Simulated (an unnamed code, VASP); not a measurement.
**One calculation of Na, two programs**

```xyz
2
Lattice="3.0186 -2.0428 0.0805 3.0186 2.0428 0.0805 -0.6478 0.0000 5.9720" Properties=species:S:1:pos:R:3 pbc="T T T"
Na    4.3258    0.0000    1.6109
Na    1.0636    0.0000    4.5220
```

Alike in both runs: functional PBE; k mesh 16 × 16 × 10; occupations gaussian, width 0.1 eV; no spin polarisation.

The unnamed code relaxed the structure, and its values are those at the end. VASP's run is a single point on that final structure, the one shown.

|  | VASP | unnamed code |
| --- | --- | --- |
| version | VASP 6.6.1 | unnamed code |
| potentials or method | VASP PAW PBE potentials, release 64 (Na_pv) | scalar-relativistic, plane waves, PAW |
| plane-wave cutoff (eV) | 520 | 420 |
| valence electrons in the cell | 14 | 18 |

|  | VASP | unnamed code | unnamed code less VASP |
| --- | --- | --- | --- |
| gap on the k mesh at the Fermi level (eV) | none | none | - |
| pressure (GPa) | 0.0 | 0.0 | +0.02 |

A gap of «none» marks a metal or a gap that the smearing closes. The functional is the same, so the differences come from potentials, cutoffs and numerics. VASP's potentials hold 14 valence electrons a cell and the unnamed code's 18, so a difference there can come from the potentials and not from the codes.
